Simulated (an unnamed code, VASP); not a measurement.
Al3Cu: VASP beside the unnamed code

```
Al Cu
1.0
     3.89235    0.00000    0.00000
     0.00000    3.89235    0.00000
     0.00000    0.00000    3.89235
Al Cu
3 1
Direct
  0.00000 0.50000 0.50000
  0.50000 0.00000 0.50000
  0.50000 0.50000 0.00000
  0.00000 0.00000 0.01714
```

Alike in both runs: task single point; functional PBEsol; k mesh 12 × 12 × 12; occupations gaussian, width 0.15 eV; no spin polarisation.

|  | VASP | unnamed code |
| --- | --- | --- |
| version | VASP 6.6.1 | unnamed code |
| potentials or method | VASP PAW PBE potentials, release 64 (Al, Cu) | scalar-relativistic, plane waves, PAW |
| plane-wave cutoff (eV) | 520 | 420 |
| valence electrons in the cell | 20 | 28 |

The unnamed code gave:

| Item | Value |
| --- | --- |
| gap on the k mesh at the Fermi level (eV) | none |
| pressure (GPa) | 0.1 |
| rms of the force components (eV/Å) | 0.047 |

What did VASP give for the same quantities?

gap on the k mesh at the Fermi level (eV): none; pressure (GPa): 0.3; rms of the force components (eV/Å): 0.048.

VASP's potentials were made for PBE, not for PBEsol. Atom by atom the forces differ by 0.001 eV/Å (rms over components). A gap of «none» marks a metal or a gap that the smearing closes. The functional is the same, so the differences come from potentials, cutoffs and numerics. VASP's potentials hold 20 valence electrons a cell and the unnamed code's 28, so a difference there can come from the potentials and not from the codes.

Run times:

- unnamed code: 6.2 s of wall time on 1 thread of an AMD EPYC 9R45 (Zen 5), started by `dft run input.yaml --threads 1 --pin off --max-ram 2560MiB --backend cpu --events-out ev --progress --plain --runs-dir out`.

Each time is that of a single run on a shared host, so it is rough. A time includes anything else that the run computed. The unnamed code was a development build.
